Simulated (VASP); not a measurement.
Runs of VASP 6.6.1 on HgS. The structure is trigonal, space group P3_221 (No. 154). Conventional cell: a = 4.145 Å, b = 4.145 Å, c = 9.496 Å, α = 90.00°, β = 90.00°, γ = 120.00°. Hg (site symmetry 2) has 4 S at 2.37 to 3.09 Å within 3.1 Å. Within 3.1 Å of S (site symmetry 2) lie 4 Hg at 2.37 to 3.09 Å. 

```csv
level,potentials or basis,k mesh,cutoff (eV),smearing,grid for exact exchange (PRECFOCK),share of exact exchange,screening parameter,tolerance level,purpose,gap on the mesh (eV),pressure (GPa),largest force (eV/Å)
HSE06,"VASP PAW PBE potentials, release 64 (Hg, S)",4 × 4 × 2,520,gaussian 0.02 eV,Fast,0.25,0.2 1/Å,-,-,2.35,(a),0.15
TB-mBJ,"VASP PAW PBE potentials, release 64 (Hg, S)",8 × 8 × 3,520,gaussian 0.03 eV,-,-,-,standard,bands,2.07,-,-
LDA,"VASP PAW LDA potentials, release 64 (Hg, S)",8 × 8 × 3,520,gaussian 0.03 eV,-,-,-,standard,bands,1.31,(b),0.18
TB-mBJ,"VASP PAW PBE potentials, release 64 (Hg, S)",5 × 5 × 2,300,gaussian 0.03 eV,-,-,-,standard,bands,2.12,-,-
LDA,"VASP PAW LDA potentials, release 64 (Hg, S)",5 × 5 × 2,300,gaussian 0.03 eV,-,-,-,standard,bands,1.34,(c),0.17
```

Alike in all rows: task band structure; no spin polarisation; cell as given.

**Question.** Fill in the values left out.

**Answer.** (a) 3.0; (b) -1.1; (c) -1.6.

Caveats: some runs use coarse meshes; spin-orbit coupling is left out, which moves the levels of the heavy elements; the cutoff is under 1.25 times the usual one of these potentials, so pressure, stress and relaxed cells hold a basis-set (Pulay) error (at least some runs); the PAW data sets were made with another functional, which shifts forces and pressure a little (at least some runs).

A k mesh can miss the band edges, and the runs leave out spin-orbit coupling on Hg.

Wall times with 6 atoms in the input: TB-mBJ band structure (2 runs), 80 s to 8.1 min each on 2 MPI ranks of Intel Xeon 6975P-C (Granite Rapids); LDA band structure (2 runs), 52 s to 8.8 min each on one MPI rank of Intel Xeon 6975P-C (Granite Rapids); HSE06 band structure, 75 min on 4 MPI ranks of Intel Xeon Platinum 8488C (Sapphire Rapids). Launch command of the longest: `mpirun -np 4 vasp_std > vasp.out`. Each time covers all that its run computed. The hosts were shared with other jobs, which can slow a run.
